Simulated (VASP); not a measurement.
# Si3Ge (P-4m2) in VASP: notebook, part 2 of 2

VASP 6.6.1. Earlier steps stand in the parts before.

## 4. Single point, r2SCAN

Contents of POSCAR:

```
Si3Ge
1.0
    3.8880966177      0.0000000000      0.0000000000
    0.0000000000      3.8880966177      0.0000000000
    0.0000000000      0.0000000000      5.4836775972
Si Ge
3 1
Direct
    0.5000000000      0.0000000000      0.7548774920
    0.5000000000      0.5000000000      0.0000000000
    0.0000000000      0.5000000000      0.2451225080
    0.0000000000      0.0000000000      0.5000000000
```

Contents of INCAR.step1:

```
SYSTEM = Si3Ge
PREC = Accurate ; ENCUT = 550
ISMEAR = 0 ; SIGMA = 0.01
LREAL = .FALSE. ; LASPH = .TRUE.
NELM = 120 ; NBANDS = 21
GGA = PE ; ALGO = Normal
EDIFF = 1E-5 ; LWAVE = .TRUE.
LCHARG = .FALSE. ; GGA_COMPAT = .FALSE.
```

Contents of INCAR.step2:

```
SYSTEM = Si3Ge
PREC = Accurate ; ENCUT = 550
EDIFF = 1E-6 ; ISMEAR = 0
SIGMA = 0.01 ; LREAL = .FALSE.
LASPH = .TRUE. ; NELM = 120
ALGO = Normal ; ISIF = 2
LWAVE = .FALSE. ; LCHARG = .FALSE.
METAGGA = R2SCAN ; LMIXTAU = .TRUE.
NBANDS = 21 ; ISTART = 1
GGA_COMPAT = .FALSE.
```

Contents of KPOINTS:

```
Automatic mesh
0
G
  4 4 2
  0 0 0
```

Potentials or basis: VASP PAW PBE potentials, release 64 (Si, Ge_d).

Launch:

```sh
cat potpaw_PBE.64/Si/POTCAR potpaw_PBE.64/Ge_d/POTCAR > POTCAR
cp INCAR.step1 INCAR
mpirun -np 1 vasp_std > vasp.out
cp INCAR.step2 INCAR
mpirun -np 1 vasp_std > vasp.out
```

OUTCAR:

```text
SYSTEM = Si3Ge
   PREC = Accurate
   ENCUT = 550
   EDIFF = 1E-6
   ISMEAR = 0
   LREAL = .FALSE.
   LASPH = .TRUE.
   NELM = 120
   ISIF = 2
   METAGGA = R2SCAN
   ISTART = 1

 ion  position               nearest neighbor table
   1  0.500  0.000  0.755-   2 2.36   2 2.36   4 2.39   4 2.39
   2  0.500  0.500  0.000-   1 2.36   3 2.36   1 2.36   3 2.36
   3  0.000  0.500  0.245-   2 2.36   2 2.36   4 2.39   4 2.39
   4  0.000  0.000  0.500-   1 2.39   3 2.39   3 2.39   1 2.39

  LATTYP: Found a simple tetragonal cell.
 ALAT       =     3.8880966177
 C/A-ratio  =     1.4103758565

  Lattice vectors:

 A1 = (   3.8880966177,   0.0000000000,   0.0000000000)
 A2 = (   0.0000000000,   3.8880966177,   0.0000000000)
 A3 = (   0.0000000000,   0.0000000000,   5.4836775972)

Analysis of symmetry for initial positions (statically):
=====================================================================
 Subroutine PRICEL returns:
 Original cell was already a primitive cell.

 Routine SETGRP: Setting up the symmetry group for a
 simple tetragonal supercell.

 Subroutine GETGRP returns: Found  8 space group operations
 (whereof  8 operations were pure point group operations)
 out of a pool of 16 trial point group operations.

The static configuration has the point symmetry D_2d.

Analysis of symmetry for dynamics (positions and initial velocities):
=====================================================================
 Subroutine PRICEL returns:
 Original cell was already a primitive cell.

 Routine SETGRP: Setting up the symmetry group for a
 simple tetragonal supercell.

 Subroutine GETGRP returns: Found  8 space group operations
 (whereof  8 operations were pure point group operations)
 out of a pool of 16 trial point group operations.

The dynamic configuration has the point symmetry D_2d.

 Subroutine INISYM returns: Found  8 space group operations
 (whereof  8 operations are pure point group operations),
 and found     1 'primitive' translations

----------------------------------------------------------------------------------------

                                     Primitive cell

  volume of cell :      82.8984

  direct lattice vectors                    reciprocal lattice vectors
     3.888096618  0.000000000  0.000000000     0.257195255  0.000000000  0.000000000
     0.000000000  3.888096618  0.000000000     0.000000000  0.257195255  0.000000000
     0.000000000  0.000000000  5.483677597     0.000000000  0.000000000  0.182359371

  length of vectors
     3.888096618  3.888096618  5.483677597     0.257195255  0.257195255  0.182359371

  position of ions in fractional coordinates (direct lattice)
     0.500000000  0.000000000  0.754877492
     0.500000000  0.500000000  0.000000000
     0.000000000  0.500000000  0.245122508
     0.000000000  0.000000000  0.500000000

  ion indices of the primitive-cell ions
   primitive index   ion index
                 1           1
                 2           2
[... 22 lines left out ...]
     0.000000000  0.000000000  0.000000000

 Subroutine IBZKPT returns following result:
 ===========================================

 Found     12 irreducible k-points:

 Following reciprocal coordinates:
            Coordinates               Weight
  0.000000  0.000000  0.000000      1.000000
  0.250000  0.000000  0.000000      4.000000
  0.500000  0.000000  0.000000      2.000000
  0.250000  0.250000  0.000000      4.000000
  0.500000  0.250000  0.000000      4.000000
  0.500000  0.500000  0.000000      1.000000
  0.000000  0.000000  0.500000      1.000000
  0.250000  0.000000  0.500000      4.000000
  0.500000  0.000000  0.500000      2.000000
  0.250000  0.250000  0.500000      4.000000
  0.500000  0.250000  0.500000      4.000000
  0.500000  0.500000  0.500000      1.000000
   k-points           NKPTS =     12   k-points in BZ     NKDIM =     12   number of bands    NBANDS=     21
   number of dos      NEDOS =    301   number of ions     NIONS =      4
   total plane-waves  NPLWV =  37800
   dimension x,y,z NGX =    30 NGY =   30 NGZ =   42
   dimension x,y,z NGXF=    60 NGYF=   60 NGZF=   84
   ions per type =               3   1
   NGX,Y,Z   is equivalent  to a cutoff of  12.83, 12.83, 12.73 a.u.
   NGXF,Y,Z  is equivalent  to a cutoff of  25.65, 25.65, 25.47 a.u.
 SYSTEM =  Si3Ge
   PREC   = accura    normal or accurate (medium, high low for compatibility)
   ISTART =      1    job   : 0-new  1-cont  2-samecut
   ICHARG =      0    charge: 1-file 2-atom 10-const
   ISPIN  =      1    spin polarized calculation?
   LNONCOLLINEAR =      F non collinear calculations
   LSORBIT =      F    spin-orbit coupling
   LASPH  =      T    aspherical Exc in radial PAW
   ENCUT  =  550.0 eV  40.42 Ry    6.36 a.u.   7.43  7.43 10.49*2*pi/ulx,y,z
   NELM   =    120;   NELMIN=  2; NELMDL=  0     # of ELM steps
   EDIFF  = 0.1E-05   stopping-criterion for ELM
   LREAL  =      F    real-space projection
   EDIFFG = 0.1E-04   stopping-criterion for IOM
   NSW    =      0    number of steps for IOM
   IBRION =     -1    ionic relax: 0-MD 1-quasi-New 2-CG
   NFREE  =      0    steps in history (QN), initial steepest desc. (CG)
   ISIF   =      2    stress and relaxation
   ISYM   =      2    0-nonsym 1-usesym 2-fastsym
   POTIM  = 0.5000    time-step for ionic-motion
   TEBEG  =    0.0;   TEEND  =   0.0 temperature during run
   PSTRESS=    0.0 pullay stress
   NELECT =      26.0000    total number of electrons
   NUPDOWN=      -1.0000    fix difference up-down
   EMIN   =  10.00;   EMAX   =-10.00  energy-range for DOS
   EFERMI =   0.00;   METHOD = LEGACY
   ISMEAR =     0;   SIGMA  =   0.01  broadening in eV -4-tet -1-fermi 0-gaus
   EFERMI_NEDOS =   21; number of points for ismear=-14 and -15
   IALGO  =     38    algorithm
   IMIX   =      4    mixing-type and parameters
     AMIX     =   0.40;   BMIX     =  1.00
     AMIX_MAG =   1.60;   BMIX_MAG =  1.00
  volume/ion in A,a.u.               =      20.72       139.86
  Fermi-wavevector in a.u.,A,eV,Ry     =   1.112288  2.101920 16.832920  1.237185
  Thomas-Fermi vector in A             =   2.248861
   LORBIT       =      0    0 simple, 1 ext, 2 COOP (PROOUT), +10 PAW based schemes
   METAGGA = R2SCAN    functional components
   LHFCALC =     F    Hartree Fock is set to
   AEXX    =    0.0000 exact exchange contribution
   IVDW    =     0    specifies the selected vdW correction
   LEPSILON=     F    determine dielectric tensor
   LRPA    =     F    only Hartree local field effects (RPA)
 non-spin polarized calculation
 Gauss-broadening in eV      SIGMA  =   0.01
  energy-cutoff  :      550.00
  volume of cell :       82.90
 maximum number of plane-waves:      2477
 NGX is ok and might be reduce to    30
   NGX = 15   NGY = 15   NGZ = 21

 number of electron      26.0000021 magnetization

 Free energy of the ion-electron system (eV)
  ---------------------------------------------------
  ext. energy  EPLUGINS =         0.00000000
  ---------------------------------------------------
  free energy    TOTEN  =       -40.01386900 eV

  energy without entropy =      -40.01386900  energy(sigma->0) =      -40.01386900

 E-fermi :   5.5876     XC(G=0): -10.1038

 val. band max:        5.4709061030   @ k =   0.0000   0.0000   0.0000
 cond. band min:       6.0450009623   @ k =   0.5000   0.5000   0.0000
 fundamental gap:      0.5740948593
 Fermi energy:         5.5875584288

 k-point     1 :       0.0000    0.0000    0.0000
  band No.  band energies     occupation
      1     -19.3894      2.00000
      2     -19.3839      2.00000
      3     -19.3839      2.00000
      4     -19.3605      2.00000
      5     -19.3475      2.00000
      6      -7.2569      2.00000
[... 277 lines left out ...]
     20      10.9407      0.00000
     21      10.9407      0.00000

------------------------ aborting loop because EDIFF is reached ----------------------------------------

  FORCE on cell =-STRESS in cart. coord.  units (eV):
  Direction    XX          YY          ZZ          XY          YZ          ZX
  --------------------------------------------------------------------------------------
  -------------------------------------------------------------------------------------
  Total        0.2745748      0.2745748     -0.4520236      0.0000000      0.0000000      0.0000000
  in kB        5.3067079      5.3067079     -8.7362626      0.0000000      0.0000000      0.0000000
  external PRESSURE =       0.6257177 kB  Pullay stress =       0.0000000 kB

 VOLUME and BASIS-vectors are now :
 -----------------------------------------------------------------------------
  energy-cutoff  :      550.00
  volume of cell :       82.90
      direct lattice vectors                 reciprocal lattice vectors
     3.888096618  0.000000000  0.000000000     0.257195255  0.000000000  0.000000000
     0.000000000  3.888096618  0.000000000     0.000000000  0.257195255  0.000000000
     0.000000000  0.000000000  5.483677597     0.000000000  0.000000000  0.182359371

 POSITION                                       TOTAL-FORCE (eV/Angst)
 -----------------------------------------------------------------------------------
      1.94405      0.00000      4.13950         0.000000     -0.000000      0.036560
      1.94405      1.94405      0.00000         0.000000      0.000000      0.000000
      0.00000      1.94405      1.34417        -0.000000     -0.000000     -0.036560
      0.00000      0.00000      2.74184         0.000000     -0.000000      0.000000
 -----------------------------------------------------------------------------------
    total drift:                                0.000000      0.000000      0.000000

  FREE ENERGIE OF THE ION-ELECTRON SYSTEM (eV)
  ---------------------------------------------------
  free  energy   TOTEN  =       -40.0138690032 eV

  energy  without entropy=      -40.0138690032  energy(sigma->0) =      -40.01386900
```

Wall time 74 s (1 thread of Intel Xeon 8481C, shared host); peak memory 0.2 GiB.

What came out:

```yaml
Free_energy: -40.0139 eV
Pressure: 0.1 GPa
Largest_force: 0.037 eV/Å
Band_gap_on_the_k_mesh: 0.57 eV (least direct gap 0.85 eV)
```

Forces on the atoms (eV/Å):
```
Si   0.000  0.000  0.037
Si   0.000  0.000  0.000
Si   0.000  0.000 -0.037
Ge   0.000  0.000  0.000
```

Stress tensor (GPa, compression positive):
```
 0.53  0.00  0.00
 0.00  0.53  0.00
 0.00  0.00 -0.87
```

Caveat: the k points lie up to 0.57 Å⁻¹ apart; the PAW data sets were made with another functional, which shifts forces and pressure a little. A k mesh can miss the band edges.

## 5. Overview

```csv
level,k mesh,cutoff (eV),gap on the mesh (eV),pressure (GPa),largest force (eV/Å)
PBE,4 × 4 × 2,500,0.38,1.9,0.11
PBE,2 × 2 × 2,500,0.36,4.3,0.23
r2SCAN,4 × 4 × 2,550,0.57,0.1,0.04
```

Alike in all rows: task single point; potentials or basis VASP PAW PBE potentials, release 64 (Si, Ge_d); no spin polarisation; cell as given; smearing gaussian 0.01 eV.

Caveats: all runs use coarse meshes; the PAW data sets were made with another functional, which shifts forces and pressure a little (at least some runs).

Total energies depend on the potentials used, so only differences within one code and one set of settings carry meaning.
